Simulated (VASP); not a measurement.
A run of VASP 6.6.1:

The input INCAR:

```
SYSTEM = K
PREC = Accurate
ENCUT = 520
EDIFF = 1E-7
ISMEAR = 0
SIGMA = 0.1
LREAL = .False.
LASPH = .True.
NELM = 60
ALGO = Fast
ISIF = 2
LWAVE = .False.
LCHARG = .False.
GGA = PS
NBANDS = 16
```

The input KPOINTS:

```
regular mesh
0
Gamma
  10 10 6
  0 0 0
```

File POSCAR:

```
K
1.0
    2.4914024847     -4.0316223887      0.0318951703
    2.4914024847      4.0316223887     -0.0318951703
    0.0000000000     -0.0615569683      7.7164159563
K
2
Direct
    0.8224526861      0.1775473139      0.2466662567
    0.1775473139      0.8224526861      0.7533337433
```

Potentials or basis: VASP PAW PBE potentials, release 64 (K_sv).

Run with:

```console
$ cat potpaw_PBE.64/K_sv/POTCAR > POTCAR
$ mpirun -np 1 vasp_std > vasp.out
```

Hardware: 1 thread of Intel(R) Xeon(R) 6975P-C (Granite Rapids) (shared host).

How long does it take, and how much memory?

It took 2.9 min on 1 thread of Intel(R) Xeon(R) 6975P-C (Granite Rapids), with other jobs on the host, peak memory 0.49 GiB. Counts: scf iterations 15, k points 172.
